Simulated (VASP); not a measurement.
Wanted: the native input for a VASP 6.6.1 run.

- Task: single point
- Functional: PBE
- Potentials or basis: VASP PAW PBE potentials, release 64 (S, Zn)
- Cutoff: 500 eV
- k mesh: 6 × 6 × 6
- Occupations: fermi-dirac, width 0.1 eV
- Spin: non-collinear spin, zero start, spin-orbit coupling
- Starting moments: [[0.0, 0.0, 0.0], [0.0, 0.0, 0.0]] μB
- Dipole correction: no
- Further INCAR settings: ALGO = Normal; EDIFF = 1e-06; NBANDS = 30

The structure of ZnS lies in POSCAR:

```
ZnS
1.0
    0.0000000000      2.7216587693      2.7216587693
    2.7216587693      0.0000000000      2.7216587693
    2.7216587693      2.7216587693      0.0000000000
S Zn
1 1
Direct
    0.0000000000      0.0000000000      0.0000000000
    0.2500000000      0.2500000000      0.2500000000
```

These files were run (other wordings do the same):

INCAR

```
ALGO = Normal
EDIFF = 1E-6
ENCUT = 500
GGA = PE
GGA_COMPAT = False
ISIF = 2
ISMEAR = -1
LASPH = True
LCHARG = True
LORBIT = 11
LORBMOM = True
LREAL = False
LSORBIT = True
LVHAR = True
LWAVE = False
MAGMOM = 0 0 0 0 0 0
NBANDS = 30
NELM = 200
PREC = Accurate
SIGMA = 0.1
```

KPOINTS

```
k-points
0
Gamma
  6 6 6
```

Potentials or basis: VASP PAW PBE potentials, release 64 (S, Zn).

The run is started by

```console
$ cat potpaw_PBE.64/S/POTCAR potpaw_PBE.64/Zn/POTCAR > POTCAR
$ mpirun -np 1 vasp_ncl > vasp.out
```

Results of the run:

* Pressure: 0.2 GPa
* Net moment: 0.00 μB per cell
* Valence electrons inside the program's atomic spheres: S 3.74; Zn 10.77

Run time: 92 s on 1 thread of Intel(R) Xeon(R) Processor (Emerald Rapids), with other jobs on the host, peak memory 0.25 GiB.
